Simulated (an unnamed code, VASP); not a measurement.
BeSe2: VASP beside the unnamed code

```
Be Se
1.0
     4.83260   -1.74922    0.90417
     4.83260    1.74922    0.90417
    -2.85399    0.00000    5.83460
Be Se
2 4
Cartesian
  4.1191 -0.8726 2.3628
  2.6921 0.8726 5.2801
  6.0780 -0.8748 1.0013
  2.1602 -0.8748 3.7243
  0.7332 0.8748 6.6416
  4.6511 0.8748 3.9186
```

Alike in both runs: functional LDA; k mesh 12 × 12 × 6; occupations gaussian, width 0.1 eV; no spin polarisation.

The unnamed code relaxed the structure, and its values are those at the end. VASP's run is a single point on that final structure, the one shown.

|  | VASP | unnamed code |
| --- | --- | --- |
| version | VASP 6.6.1 | unnamed code |
| potentials or method | VASP PAW LDA potentials, release 64 (Be, Se), cutoff 520 eV | scalar-relativistic, plane waves, PAW |
| valence electrons in the cell | 28 | 68 |

The unnamed code gave:

| Quantity | Value |
| --- | --- |
| gap on the k mesh at the Fermi level (eV) | none |
| pressure (GPa) | 0.0 |
| rms of the force components (eV/Å) | 0.005 |

Question: Estimate VASP's values.

Answer: gap on the k mesh at the Fermi level (eV): none; pressure (GPa): 0.2; rms of the force components (eV/Å): 0.006.

LDA's correlation is that of Perdew and Zunger in VASP and of Perdew and Wang (1992) in the unnamed code. A gap of «none» marks a metal or a gap that the smearing closes. VASP's potentials hold 28 valence electrons a cell and the unnamed code's 68, so a difference there can come from the potentials and not from the codes.

Run times:

- unnamed code: 122 s of wall time on 1 thread of an AMD EPYC 9R45 (Zen 5), started by `dft run input.yaml --threads 1 --pin off --max-ram 2560MiB --backend cpu --events-out ev --progress --plain --runs-dir out`.

Each time is that of a single run on a host shared with other jobs, which can slow it. The unnamed code's time covers its whole relaxation, of 8 steps. The unnamed code was a development build. These times show the scale of the cost.
